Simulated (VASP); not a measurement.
A run of VASP 6.6.1 is set up as follows.

The input INCAR:

```
SYSTEM = BeSeO4
PREC = Accurate
ENCUT = 600
EDIFF = 1E-7
ISMEAR = 0
SIGMA = 0.02
LREAL = .False.
LASPH = .True.
NELM = 120
ALGO = Normal
ISIF = 3
LWAVE = .False.
LCHARG = .False.
GGA = PE
IBRION = 2
NSW = 100
EDIFFG = -0.01
GGA_COMPAT = .False.
NELMIN = 4
```

File KPOINTS:

```
regular mesh
0
Gamma
  6 6 10
  0 0 0
```

POSCAR

```
BeSeO4
1.0
    2.8747279117     -3.9695057600      0.0000000000
    2.8747279117      3.9695057600      0.0000000000
    0.0000000000      0.0000000000      2.6930992439
Be Se O
1 1 4
Direct
    0.0000000000      0.0000000000      0.0000000000
    0.5000000000      0.5000000000      0.5000000000
    0.6580576981      0.3419423019      0.0000000000
    0.8130944105      0.8130944105      0.5000000000
    0.3419423019      0.6580576981      0.0000000000
    0.1869055895      0.1869055895      0.5000000000
```

Potentials or basis: VASP PAW PBE potentials, release 64 (Be, Se, O).

Launch:

```console
$ cat potpaw_PBE.64/Be/POTCAR potpaw_PBE.64/Se/POTCAR potpaw_PBE.64/O/POTCAR > POTCAR
$ mpirun -np 1 vasp_std > vasp.out
```

Problem. Estimate the band gap on the k mesh.

Solution. 0.72 eV.

Problem. Predict the relaxed cell.

Solution. a = 4.789 Å, b = 4.789 Å, c = 2.704 Å, α = 90.00°, β = 90.00°, γ = 106.18°.

Forces on the atoms (eV/Å):
```
Be   0.000  0.000  0.000
Se   0.000  0.000  0.000
O    0.000  0.001  0.000
O    0.002  0.000  0.000
O    0.000 -0.001  0.000
O   -0.002  0.000  0.000
```

A k mesh can miss the band edges.

The PBE cell relaxation behind this (6 atoms in its input) needed 21 min on one MPI rank of virtual AMD Turin. The host was shared with other jobs.
